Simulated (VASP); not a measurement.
# Si3Sb2Te (Pmm2) in VASP: further runs

Runs on Si3Sb2Te. Level: PBE. Tasks: single point.

Everything below comes from runs of VASP 6.6.1. Logs are shortened: lines on timing, memory, paths and dates and some standing lists are left out, and cuts for length are marked.

### 1 The cell of the first run

It takes space group Pmm2 (No. 25, orthorhombic). Conventional cell: a = 5.240 Å, b = 8.047 Å, c = 4.809 Å, α = 90.00°, β = 90.00°, γ = 90.00°. Si (site symmetry m) has 2 Si at 2.35 to 2.89 Å and 2 Sb at 2.75 Å and 2 Te at 2.80 to 2.81 Å within 3.1 Å. Si (site symmetry mm2) has 4 Sb at 2.68 to 3.20 Å within 3.5 Å. Within 3.5 Å of Sb (site symmetry m) lie 4 Si at 2.68 to 3.20 Å and 2 Te at 3.30 to 3.40 Å and 1 Sb at 3.38 Å. Within 3.7 Å of Te (site symmetry mm2) lie 4 Si at 2.80 to 2.81 Å and 4 Sb at 3.30 to 3.40 Å.

### 2 Single point, PBE

File INCAR:

```
ALGO = Normal
EDIFF = 1E-6
ENCUT = 500
GGA = PE
GGA_COMPAT = False
ISIF = 2
ISMEAR = 0
LASPH = True
LCHARG = True
LELF = True
LREAL = False
LVHAR = True
LWAVE = False
NBANDS = 23
NELM = 120
PREC = Accurate
SIGMA = 0.2
```

File KPOINTS:

```
k-points
0
Gamma
  3 3 4
```

File POSCAR:

```
Si3Sb2Te
1.0
    5.2399623140      0.0000000000      0.0000000000
    0.0000000000      8.0468650454      0.0000000000
    0.0000000000      0.0000000000      4.8087333666
Si Sb Te
3 2 1
Direct
    0.7242907739      0.5000000000      0.4730645506
    0.2757092261      0.5000000000      0.4730645506
    0.0000000000      0.0000000000      0.8932409907
    0.0000000000      0.2098231339      0.4591508859
    0.0000000000      0.7901768661      0.4591508859
    0.0000000000      0.5000000000      0.9736040764
```

Potentials or basis: VASP PAW PBE potentials, release 64 (Si, Sb, Te).

The run is started by

```
> cat potpaw_PBE.64/Si/POTCAR potpaw_PBE.64/Sb/POTCAR potpaw_PBE.64/Te/POTCAR > POTCAR
> mpirun -np 1 vasp_std > vasp.out
```

OUTCAR:

```text
EDIFF = 1E-6
   ENCUT = 500
   GGA = PE
   ISIF = 2
   ISMEAR = 0
   LASPH = True
   LREAL = False
   NELM = 120
   PREC = Accurate

 ion  position               nearest neighbor table
   1  0.724  0.500  0.473-   2 2.35   4 2.75   5 2.75   6 2.80   6 2.81   2 2.89
   2  0.276  0.500  0.473-   1 2.35   4 2.75   5 2.75   6 2.80   6 2.81   1 2.89
   3  0.000  0.000  0.893-   4 2.68   5 2.68   4 3.20   5 3.20
   4  0.000  0.210  0.459-   3 2.68   2 2.75   1 2.75   3 3.20   6 3.30   5 3.38   6 3.40
   5  0.000  0.790  0.459-   3 2.68   2 2.75   1 2.75   3 3.20   6 3.30   4 3.38   6 3.40
   6  0.000  0.500  0.974-   1 2.80   2 2.80   1 2.81   2 2.81   4 3.30   5 3.30   4 3.40   5 3.40

  LATTYP: Found a simple orthorhombic cell.
 ALAT       =     4.8087333666
 B/A-ratio  =     1.0896762026
 C/A-ratio  =     1.6733855741

  Lattice vectors:

 A1 = (   0.0000000000,   0.0000000000,   4.8087333666)
 A2 = (   5.2399623140,   0.0000000000,   0.0000000000)
 A3 = (   0.0000000000,   8.0468650454,   0.0000000000)

Analysis of symmetry for initial positions (statically):
=====================================================================
 Subroutine PRICEL returns:
 Original cell was already a primitive cell.

 Routine SETGRP: Setting up the symmetry group for a
 simple orthorhombic supercell.

 Subroutine GETGRP returns: Found  4 space group operations
 (whereof  4 operations were pure point group operations)
 out of a pool of  8 trial point group operations.

The static configuration has the point symmetry C_2v.

Analysis of symmetry for dynamics (positions and initial velocities):
=====================================================================
 Subroutine PRICEL returns:
 Original cell was already a primitive cell.

 Routine SETGRP: Setting up the symmetry group for a
 simple orthorhombic supercell.

 Subroutine GETGRP returns: Found  4 space group operations
 (whereof  4 operations were pure point group operations)
 out of a pool of  8 trial point group operations.

The dynamic configuration has the point symmetry C_2v.

 Subroutine INISYM returns: Found  4 space group operations
 (whereof  4 operations are pure point group operations),
 and found     1 'primitive' translations

----------------------------------------------------------------------------------------

                                     Primitive cell

  volume of cell :     202.7615

  direct lattice vectors                    reciprocal lattice vectors
     5.239962314  0.000000000  0.000000000     0.190841067  0.000000000  0.000000000
     0.000000000  8.046865045  0.000000000     0.000000000  0.124271998  0.000000000
     0.000000000  0.000000000  4.808733367     0.000000000  0.000000000  0.207954969

  length of vectors
     5.239962314  8.046865045  4.808733367     0.190841067  0.124271998  0.207954969

  position of ions in fractional coordinates (direct lattice)
     0.724290774  0.500000000  0.473064551
     0.275709226  0.500000000  0.473064551
     0.000000000  0.000000000  0.893240991
     0.000000000  0.209823134  0.459150886
     0.000000000  0.790176866  0.459150886
     0.000000000  0.500000000  0.973604076

  ion indices of the primitive-cell ions
   primitive index   ion index
                 1           1
                 2           2
                 3           3
                 4           4
                 5           5
                 6           6

----------------------------------------------------------------------------------------

 KPOINTS: k-points

Automatic generation of k-mesh.
 Grid dimensions read from file:
 generate k-points for:    3    3    4

 Generating k-lattice:

  Cartesian coordinates                     Fractional coordinates (reciprocal lattice)
     0.063613689  0.000000000  0.000000000     0.333333333  0.000000000  0.000000000
     0.000000000  0.041423999  0.000000000     0.000000000  0.333333333  0.000000000
     0.000000000  0.000000000  0.051988742     0.000000000  0.000000000  0.250000000

  Length of vectors
     0.063613689  0.041423999  0.051988742

  Shift w.r.t. Gamma in fractional coordinates (k-lattice)
     0.000000000  0.000000000  0.000000000

 Subroutine IBZKPT returns following result:
 ===========================================

 Found     12 irreducible k-points:

 Following reciprocal coordinates:
            Coordinates               Weight
  0.000000  0.000000  0.000000      1.000000
  0.333333  0.000000  0.000000      2.000000
  0.000000  0.333333  0.000000      2.000000
  0.333333  0.333333  0.000000      4.000000
  0.000000  0.000000  0.250000      2.000000
  0.333333  0.000000  0.250000      4.000000
  0.000000  0.333333  0.250000      4.000000
  0.333333  0.333333  0.250000      8.000000
  0.000000  0.000000  0.500000      1.000000
  0.333333  0.000000  0.500000      2.000000
  0.000000  0.333333  0.500000      2.000000
  0.333333  0.333333  0.500000      4.000000
   k-points           NKPTS =     12   k-points in BZ     NKDIM =     12   number of bands    NBANDS=     23
   number of dos      NEDOS =    301   number of ions     NIONS =      6
   total plane-waves  NPLWV =  86400
   dimension x,y,z NGX =    40 NGY =   60 NGZ =   36
   dimension x,y,z NGXF=    80 NGYF=  120 NGZF=   72
   ions per type =               3   2   1
   NGX,Y,Z   is equivalent  to a cutoff of  12.69, 12.40, 12.45 a.u.
   NGXF,Y,Z  is equivalent  to a cutoff of  25.38, 24.79, 24.89 a.u.
 SYSTEM =  unknown system
   PREC   = accura    normal or accurate (medium, high low for compatibility)
   ISTART =      0    job   : 0-new  1-cont  2-samecut
   ICHARG =      2    charge: 1-file 2-atom 10-const
   ISPIN  =      1    spin polarized calculation?
   LNONCOLLINEAR =      F non collinear calculations
   LSORBIT =      F    spin-orbit coupling
   LASPH  =      T    aspherical Exc in radial PAW
   ENCUT  =  500.0 eV  36.75 Ry    6.06 a.u.   9.55 14.67  8.77*2*pi/ulx,y,z
   NELM   =    120;   NELMIN=  2; NELMDL= -5     # of ELM steps
   EDIFF  = 0.1E-05   stopping-criterion for ELM
   LREAL  =      F    real-space projection
   EDIFFG = 0.1E-04   stopping-criterion for IOM
   NSW    =      0    number of steps for IOM
   IBRION =     -1    ionic relax: 0-MD 1-quasi-New 2-CG
   NFREE  =      0    steps in history (QN), initial steepest desc. (CG)
   ISIF   =      2    stress and relaxation
   ISYM   =      2    0-nonsym 1-usesym 2-fastsym
   POTIM  = 0.5000    time-step for ionic-motion
   TEBEG  =    0.0;   TEEND  =   0.0 temperature during run
   PSTRESS=    0.0 pullay stress
   NELECT =      28.0000    total number of electrons
   NUPDOWN=      -1.0000    fix difference up-down
   EMIN   =  10.00;   EMAX   =-10.00  energy-range for DOS
   EFERMI =   0.00;   METHOD = LEGACY
   ISMEAR =     0;   SIGMA  =   0.20  broadening in eV -4-tet -1-fermi 0-gaus
   EFERMI_NEDOS =   21; number of points for ismear=-14 and -15
   IALGO  =     38    algorithm
   IMIX   =      4    mixing-type and parameters
     AMIX     =   0.40;   BMIX     =  1.00
     AMIX_MAG =   1.60;   BMIX_MAG =  1.00
  volume/ion in A,a.u.               =      33.79       228.05
  Fermi-wavevector in a.u.,A,eV,Ry     =   0.846186  1.599059  9.742181  0.716030
  Thomas-Fermi vector in A             =   1.961493
   LORBIT       =      0    0 simple, 1 ext, 2 COOP (PROOUT), +10 PAW based schemes
   GGA     = PE    functional components
   LHFCALC =     F    Hartree Fock is set to
   AEXX    =    0.0000 exact exchange contribution
   IVDW    =     0    specifies the selected vdW correction
   LEPSILON=     F    determine dielectric tensor
   LRPA    =     F    only Hartree local field effects (RPA)
 non-spin polarized calculation
 Gauss-broadening in eV      SIGMA  =   0.20
  energy-cutoff  :      500.00
  volume of cell :      202.76
 maximum number of plane-waves:      5166
 NGX is ok and might be reduce to    40
   NGX = 19   NGY = 29   NGZ = 17

 number of electron      28.0000001 magnetization

 Free energy of the ion-electron system (eV)
  ---------------------------------------------------
  ext. energy  EPLUGINS =         0.00000000
  ---------------------------------------------------
  free energy    TOTEN  =       -23.70954342 eV

  energy without entropy =      -23.63347699  energy(sigma->0) =      -23.67151020

 E-fermi :   3.8533     XC(G=0):  -7.9478

 val. band max:        3.7960777741   @ k =   0.3333   0.0000   0.5000
 cond. band min:       3.8823422747   @ k =   0.3333   0.3333   0.0000
 fundamental gap:      0.0862645006
 Fermi energy:         3.8532907684

 k-point     1 :       0.0000    0.0000    0.0000
  band No.  band energies     occupation
      1      -9.2319      2.00000
      2      -6.1510      2.00000
      3      -5.6316      2.00000
      4      -4.0579      2.00000
      5      -2.2865      2.00000
      6      -1.7102      2.00000
[... 15 lines left out ...]
     22       7.3334      0.00000
     23       8.2573      0.00000

 k-point     2 :       0.3333    0.0000    0.0000
  band No.  band energies     occupation
      1      -9.0816      2.00000
      2      -6.1146      2.00000
      3      -5.5618      2.00000
      4      -4.7730      2.00000
      5      -2.9418      2.00000
      6      -1.3394      2.00000
[... 15 lines left out ...]
     22       8.6685      0.00000
     23       8.7554      0.00000

 k-point     3 :       0.0000    0.3333    0.0000
  band No.  band energies     occupation
      1      -9.1937      2.00000
      2      -6.7066      2.00000
      3      -4.9847      2.00000
      4      -3.6648      2.00000
      5      -2.2702      2.00000
      6      -2.1732      2.00000
[... 15 lines left out ...]
     22       7.0465      0.00000
     23       7.8844      0.00000
[... 183 lines left out ...]
 k-point    11 :       0.0000    0.3333    0.5000
  band No.  band energies     occupation
      1      -7.9021      2.00000
      2      -7.4877      2.00000
      3      -6.0949      2.00000
      4      -3.7678      2.00000
      5      -3.2013      2.00000
      6      -1.4158      2.00000
[... 15 lines left out ...]
     22       8.5438      0.00000
     23       8.8186      0.00000

 k-point    12 :       0.3333    0.3333    0.5000
  band No.  band energies     occupation
      1      -7.8550      2.00000
      2      -7.1910      2.00000
      3      -6.0206      2.00000
      4      -4.3105      2.00000
      5      -3.4822      2.00000
      6      -2.7107      2.00000
[... 15 lines left out ...]
     22       7.8007      0.00000
     23       8.4220      0.00000

------------------------ aborting loop because EDIFF is reached ----------------------------------------

  FORCE on cell =-STRESS in cart. coord.  units (eV):
  Direction    XX          YY          ZZ          XY          YZ          ZX
  --------------------------------------------------------------------------------------
  -------------------------------------------------------------------------------------
  Total        0.0100560      0.3049056     -0.0529177      0.0000000      0.0000000      0.0000000
  in kB        0.0794601      2.4092974     -0.4181443      0.0000000      0.0000000      0.0000000
  external PRESSURE =       0.6902044 kB  Pullay stress =       0.0000000 kB

 VOLUME and BASIS-vectors are now :
 -----------------------------------------------------------------------------
  energy-cutoff  :      500.00
  volume of cell :      202.76
      direct lattice vectors                 reciprocal lattice vectors
     5.239962314  0.000000000  0.000000000     0.190841067  0.000000000  0.000000000
     0.000000000  8.046865045  0.000000000     0.000000000  0.124271998  0.000000000
     0.000000000  0.000000000  4.808733367     0.000000000  0.000000000  0.207954969

 POSITION                                       TOTAL-FORCE (eV/Angst)
 -----------------------------------------------------------------------------------
      3.79526      4.02343      2.27484         0.005555      0.000000      0.050006
      1.44471      4.02343      2.27484        -0.005555      0.000000      0.050006
      0.00000      0.00000      4.29536        -0.000000      0.000000     -0.005139
      0.00000      1.68842      2.20793        -0.000000      0.009099     -0.014227
      0.00000      6.35845      2.20793         0.000000     -0.009099     -0.014227
      0.00000      4.02343      4.68180        -0.000000      0.000000     -0.066419
 -----------------------------------------------------------------------------------
    total drift:                                0.000000      0.000000      0.000180

  FREE ENERGIE OF THE ION-ELECTRON SYSTEM (eV)
  ---------------------------------------------------
  free  energy   TOTEN  =       -23.7095434177 eV

  energy  without entropy=      -23.6334769911  energy(sigma->0) =      -23.67151020
```

Run time: 37 s. Hardware: 1 thread of AMD EPYC 9R45 (Zen 5), shared host; peak memory 0.26 GiB.

Results:

```
Free energy            : -23.7095 eV
Pressure               : 0.1 GPa
Largest force          : 0.066 eV/Å
Band gap on the k mesh : zero (band 14 reaches 4.34 eV, above the bottom of band 15 at 3.18 eV)
```

Forces on the atoms (eV/Å):
```
Si   0.006  0.000  0.050
Si  -0.006  0.000  0.050
Si   0.000  0.000 -0.005
Sb   0.000  0.009 -0.014
Sb   0.000 -0.009 -0.014
Te   0.000  0.000 -0.066
```

Stress tensor (GPa, compression positive):
```
 0.01  0.00  0.00
 0.00  0.24  0.00
 0.00  0.00 -0.04
```

Levels at points of the mesh, in eV from the Fermi level:
```
           k point  band 10  band 11  band 12  band 13  band 14  band 15  band 16  band 17  band 18  band 19
(0.00, 0.00, 0.00)    -2.22    -1.86    -1.33    -1.20    -0.87     0.15     0.27     1.04     1.46     2.26
(0.00, 0.00, 0.50)    -1.97    -1.67    -1.11    -0.31    -0.27    -0.12     0.93     1.24     2.08     2.41
```

Caveat: the k points lie up to 0.40 Å⁻¹ apart; spin-orbit coupling is left out, which moves the levels of the heavy elements.

### 3 Single point, PBE

This run uses another cell than the first one, of 24.55 Å³/atom, 0.727 times its volume.

File INCAR:

```
ALGO = Normal ; EDIFF = 1E-6
ENCUT = 500 ; GGA = PE
GGA_COMPAT = F ; ISIF = 2
ISMEAR = 0 ; LASPH = T
LCHARG = F ; LREAL = F
LWAVE = F ; NBANDS = 23
NELM = 120 ; PREC = Accurate
SIGMA = 0.2
```

File KPOINTS:

```
k-points
0
Gamma
  5 4 2
```

File POSCAR:

```
Si3Sb2Te
1.0
    3.8236979889      0.0000000000      0.0000000000
    0.0000000000      4.8319711898      0.0000000000
    0.0000000000      0.0000000000      7.9736260641
Si Sb Te
3 2 1
Direct
    0.5000000000      0.0000000000      0.7382086475
    0.5000000000      0.0000000000      0.0401435939
    0.5000000000      0.5000000000      0.7878494783
    0.0000000000      0.5000000000      1.0298583391
    0.0000000000      0.0000000000      0.4913878941
    0.5000000000      0.5000000000      0.4125520270
```

Potentials or basis: VASP PAW PBE potentials, release 64 (Si, Sb, Te).

The run is started by

```
> cat potpaw_PBE.64/Si/POTCAR potpaw_PBE.64/Sb/POTCAR potpaw_PBE.64/Te/POTCAR > POTCAR
> mpirun -np 1 vasp_std > vasp.out
```

OUTCAR:

```text
EDIFF = 1E-6
   ENCUT = 500
   GGA = PE
   ISIF = 2
   ISMEAR = 0
   LASPH = T
   LREAL = F
   NELM = 120
   PREC = Accurate

 ion  position               nearest neighbor table
   1  0.500  0.000  0.738-   2 2.41   3 2.45   3 2.45   5 2.74   5 2.74
   2  0.500  0.000  0.040-   1 2.41   4 3.08   4 3.08   4 3.08   4 3.08   3 3.14   3 3.14
   3  0.500  0.500  0.788-   1 2.45   1 2.45   4 2.72   4 2.72   6 2.99   2 3.14   2 3.14
   4  0.000  0.500  0.030-   3 2.72   3 2.72   2 3.08   2 3.08   2 3.08   2 3.08   6 3.60   6 3.60

   5  0.000  0.000  0.491-   1 2.74   1 2.74   6 3.14   6 3.14   6 3.14   6 3.14
[... 669 lines left out ...]
  -------------------------------------------------------------------------------------
  Total       -0.0209318     -0.0406507      0.0814978      0.0000000      0.0000000      0.0000000
  in kB       -0.2276428     -0.4420937      0.8863247      0.0000000      0.0000000      0.0000000
  external PRESSURE =       0.0721960 kB  Pullay stress =       0.0000000 kB

 VOLUME and BASIS-vectors are now :
 -----------------------------------------------------------------------------
  energy-cutoff  :      500.00
  volume of cell :      147.32
      direct lattice vectors                 reciprocal lattice vectors
     3.823697989  0.000000000  0.000000000     0.261526931  0.000000000  0.000000000
     0.000000000  4.831971190  0.000000000     0.000000000  0.206954876  0.000000000
     0.000000000  0.000000000  7.973626064     0.000000000  0.000000000  0.125413456

 POSITION                                       TOTAL-FORCE (eV/Angst)
 -----------------------------------------------------------------------------------
      1.91185      0.00000      5.88620         0.000000      0.000000     -0.009438
      1.91185      0.00000      0.32009         0.000000      0.000000     -0.061676
      1.91185      2.41599      6.28202         0.000000      0.000000      0.026862
      0.00000      2.41599      0.23808         0.000000      0.000000      0.073521
      0.00000      0.00000      3.91814         0.000000      0.000000      0.044272
      1.91185      2.41599      3.28954         0.000000      0.000000     -0.073540
 -----------------------------------------------------------------------------------
    total drift:                               -0.000000     -0.000000      0.000352

  FREE ENERGIE OF THE ION-ELECTRON SYSTEM (eV)
  ---------------------------------------------------
  free  energy   TOTEN  =       -25.4160142044 eV

  energy  without entropy=      -25.3773186047  energy(sigma->0) =      -25.39666640
```

OSZICAR:

```text
N       E                     dE             d eps       ncg     rms          rms(c)
DAV:   1     0.985016154656E+02    0.98502E+02   -0.98146E+03   828   0.958E+02
DAV:   2    -0.181627377378E+02   -0.11666E+03   -0.11097E+03  1051   0.150E+02
DAV:   3    -0.257836807985E+02   -0.76209E+01   -0.74678E+01  1075   0.407E+01
DAV:   4    -0.259154266206E+02   -0.13175E+00   -0.13157E+00   985   0.609E+00
DAV:   5    -0.259181753514E+02   -0.27487E-02   -0.27480E-02  1146   0.920E-01    0.770E+00
DAV:   6    -0.254322367646E+02    0.48594E+00   -0.14706E+00  1008   0.581E+00    0.458E+00
DAV:   7    -0.254193422999E+02    0.12894E-01   -0.36912E-01   962   0.237E+00    0.280E+00
DAV:   8    -0.254166019356E+02    0.27404E-02   -0.35327E-02  1055   0.852E-01    0.374E-01
DAV:   9    -0.254159528345E+02    0.64910E-03   -0.45517E-03  1021   0.320E-01    0.179E-01
DAV:  10    -0.254159998597E+02   -0.47025E-04   -0.11059E-03  1017   0.146E-01    0.874E-02
DAV:  11    -0.254160107512E+02   -0.10891E-04   -0.96043E-05  1010   0.476E-02    0.450E-02
DAV:  12    -0.254160143347E+02   -0.35834E-05   -0.14818E-05  1033   0.177E-02    0.107E-02
DAV:  13    -0.254160142044E+02    0.13030E-06   -0.21063E-06   837   0.774E-03
   1 F= -.25416014E+02 E0= -.25396666E+02  d E =-.386956E-01
```

stdout:

```text
POSCAR found type information on POSCAR SiSbTe
 POSCAR found :  3 types and       6 ions
 scaLAPACK will be used
 LDA part: xc-table for (Slater+PW92), standard interpolation
 POSCAR, INCAR and KPOINTS ok, starting setup
 FFT: planning ... GRIDC
 FFT: planning ... GRID_SOFT
 FFT: planning ... GRID
 WAVECAR not read
 entering main loop
```

Run time: 28 s. Hardware: 1 thread of AMD EPYC 9R45 (Zen 5), shared host; peak memory 0.22 GiB.

What came out:

* Free energy: -25.4160 eV
* Pressure: 0.0 GPa
* Largest force: 0.074 eV/Å
* Band gap on the k mesh: zero (band 14 reaches 7.86 eV, above the bottom of band 15 at 6.40 eV)

Forces in eV/Å, atoms in the order of the input:
```
Si   0.000  0.000 -0.009
Si   0.000  0.000 -0.062
Si   0.000  0.000  0.027
Sb   0.000  0.000  0.074
Sb   0.000  0.000  0.044
Te   0.000  0.000 -0.074
```

Caveat: the k points lie up to 0.39 Å⁻¹ apart; spin-orbit coupling is left out, which moves the levels of the heavy elements; this functional lacks dispersion, which binds the layers, so the pressure and a relaxed spacing across them are unreliable.
